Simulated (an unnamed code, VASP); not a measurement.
# One calculation of LiTaO2, two programs

File INCAR:

```
PREC = Accurate
ENCUT = 880
EDIFF = 1E-6
ISMEAR = 0
SIGMA = 0.1
LREAL = False
LASPH = True
NELM = 200
ALGO = Normal
ISIF = 2
LWAVE = False
LCHARG = False
ISPIN = 2
MAGMOM = 0 1 0 0
LORBIT = 11
LMAXMIX = 4
GGA = PE
NBANDS = 26
GGA_COMPAT = False
```

The input KPOINTS:

```
regular mesh
0
Gamma
  6 6 4
```

Contents of POSCAR:

```
LiTaO2
1.0
    3.6936345969      0.0000000000      0.0000000000
   -1.8468172985      3.1987813932      0.0000000000
    0.0000000000      0.0000000000      5.7103624863
Li Ta O
1 1 2
Direct
    0.0000000000      0.0000000000      0.5000000000
    0.0000000000      0.0000000000      0.0000000000
    0.3333333333      0.6666666667      0.0000000000
    0.6666666667      0.3333333333      0.0000000000
```

Input for the unnamed code:

```yaml
crystal:
  lattice:
    - [3.6936345969, 0.0, 0.0]
    - [-1.8468172985, 3.1987813932, 0.0]
    - [0.0, 0.0, 5.7103624863]
  atoms:
    - { symbol: Li, position: [0.0, 0.0, 0.5] }
    - { symbol: Ta, position: [0.0, 0.0, 0.0], spin: 1.0 }
    - { symbol: O, position: [0.3333333333, 0.6666666667, 0.0] }
    - { symbol: O, position: [0.6666666667, 0.3333333333, 0.0] }
basis:
  ecutwfc: 420
kpoints:
  mp_grid: { grid: [6, 6, 4] }
hamiltonian:
  xc: pbe
scf:
  occupations: { method: gaussian, width: 0.1 }
  lower_state_search: "off"
output:
  forces: true
  stress: true
  eigenvalues: true
  populations: true
magnetization:
  spin_polarized: true
```

Alike in both runs: task single point; functional PBE; k mesh 6 × 6 × 4; occupations gaussian, width 0.1 eV; collinear spin.

|  | VASP | unnamed code |
| --- | --- | --- |
| version | VASP 6.6.1 | unnamed code |
| potentials or method | VASP PAW PBE potentials, release 64 (Li_sv, Ta_sv_GW, O) | scalar-relativistic, plane waves, PAW |
| plane-wave cutoff (eV) | 880 | 420 |
| valence electrons in the cell | 28 | 28 |

The unnamed code gave:

| Property | Result |
| --- | --- |
| gap on the k mesh at the Fermi level (eV) | none |
| pressure (GPa) | 0.0 |
| traceless stress, the component that is largest in VASP (GPa) | 0.09 |
| net moment per atom (μB) | 0.00 |

Task: What did VASP give for the same quantities?

Result: gap on the k mesh at the Fermi level (eV): none; pressure (GPa): 0.0; traceless stress, the component that is largest in VASP (GPa): 0.02; net moment per atom (μB): 0.00.

A gap of «none» marks a metal or a gap that the smearing closes. The unnamed code's warnings: seeded moment not kept.

Neither program's run includes spin-orbit coupling.

Time and hardware:

- unnamed code: 8.9 s of wall time on 1 thread of an Intel Xeon Platinum 8259CL (Skylake/Cascade Lake), started by `dft run input.yaml --threads 1 --pin off --max-ram 2560MiB --backend cpu --events-out ev --progress --plain --runs-dir out`.

Each run was timed once on a shared host, so it is rough. A run may also have computed things that aren't shown. The unnamed code was a development build.
